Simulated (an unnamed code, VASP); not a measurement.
Zn5Se2S3: VASP beside the unnamed code

```xyz
10
Lattice="0.0000 -3.9319 0.0000 3.9319 0.0000 0.0000 -1.9660 1.9660 13.8876" Properties=species:S:1:pos:R:3 pbc="T T T"
Zn    0.0000    0.0000    0.0000
Zn    1.9660   -1.9660    2.9587
Zn    0.0000    0.0000    5.6172
Zn    1.9660   -1.9660    8.2704
Zn    0.0000    0.0000   10.9288
Se    0.0000   -1.9660    1.4782
Se    0.0000   -1.9660   12.4093
S     1.9660    0.0000    4.2879
S     0.0000   -1.9660    6.9438
S     1.9660    0.0000    9.5996
```

Alike in both runs: task single point; functional PBE; k mesh 4 × 4 × 4; occupations gaussian, width 0.1 eV; no spin polarisation.

|  | VASP | unnamed code |
| --- | --- | --- |
| version | VASP 6.6.1 | unnamed code |
| potentials or method | VASP PAW PBE potentials, release 64 (Zn, Se, S) | scalar-relativistic, plane waves, PAW |
| plane-wave cutoff (eV) | 520 | 420 |
| valence electrons in the cell | 90 | 110 |

|  | VASP | unnamed code | unnamed code less VASP |
| --- | --- | --- | --- |
| gap on the k mesh at the Fermi level (eV) | 1.53 | 1.53 | -0.001 |
| least direct gap on the mesh (eV) | 1.53 | 1.53 | -0.001 |
| pressure (GPa) | 0.3 | 0.1 | -0.17 |
| traceless stress, the component that is largest in VASP (GPa) | -0.23 | -0.23 | 0.000 |

VASP's potentials hold 90 valence electrons a cell and the unnamed code's 110, so a difference there can come from the potentials and not from the codes.

Time and hardware:

- unnamed code: 4.7 s of wall time on 4 threads of an Arm Neoverse V1, started by `dft run input.yaml --threads 4 --pin off --max-ram 8192MiB --backend cpu --events-out ev --progress --plain --runs-dir out`.

Each time is that of a single run on a shared host, so it is rough. A time includes anything else that the run computed. The unnamed code was a development build.
